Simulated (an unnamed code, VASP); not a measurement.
## Ta5AlB2 in VASP and in the unnamed code

```
CELL_PARAMETERS angstrom
-3.14735 3.14735 5.88294
3.14735 -3.14735 5.88294
3.14735 3.14735 -5.88294
ATOMIC_POSITIONS crystal
Ta 0.80299 0.30299 0.83590
Ta 0.53290 0.03290 0.83590
Ta 0.19701 0.69701 0.16410
Ta 0.46710 0.96710 0.16410
Ta 0.30299 0.46710 0.50000
Ta 0.03290 0.19701 0.50000
Ta 0.69701 0.53290 0.50000
Ta 0.96710 0.80299 0.50000
Ta 0.50000 0.50000 0.00000
Ta 0.00000 0.00000 0.00000
Al 0.25000 0.25000 0.00000
Al 0.75000 0.75000 0.00000
B 0.61996 0.88004 0.50000
B 0.38004 0.11996 0.50000
B 0.11996 0.61996 0.73992
B 0.88004 0.38004 0.26008
```

Alike in both runs: functional PBE; k mesh 8 × 8 × 8; occupations gaussian, width 0.1 eV; no spin polarisation.

The unnamed code relaxed the structure, and its values are those at the end. VASP's run is a single point on that final structure, the one shown.

|  | VASP | unnamed code |
| --- | --- | --- |
| version | VASP 6.6.1 | unnamed code |
| potentials or method | VASP PAW PBE potentials, release 64 (Ta_pv, Al, B) | scalar-relativistic, plane waves, PAW |
| plane-wave cutoff (eV) | 500 | 420 |
| valence electrons in the cell | 128 | 148 |

```tsv
	VASP	unnamed code	unnamed code less VASP
gap on the k mesh at the Fermi level (eV)	none	none	-
pressure (GPa)	0.2	0.0	-0.19
rms of the force components (eV/Å)	0.006	0.002	-0.0035
```

A gap of «none» marks a metal or a gap that the smearing closes. VASP's potentials hold 128 valence electrons a cell and the unnamed code's 148, so a difference there can come from the potentials and not from the codes.

Neither program's run includes spin-orbit coupling.

Run times:

|  | VASP | unnamed code |
| --- | --- | --- |
| wall time | not given | 129 s |
| run on | 1 core | 1 thread |
| processor | Intel Xeon 8259CL | AMD EPYC 9R45 (Zen 5) |
| launch command | `mpirun -np 1 vasp_std > vasp.out` | `dft run input.yaml --threads 1 --pin off --max-ram 2560MiB --backend cpu --events-out ev --progress --plain --runs-dir out` |

Each run was timed once on a shared host, so it is rough. The unnamed code's time covers its whole relaxation, of 5 steps. The unnamed code was a development build.
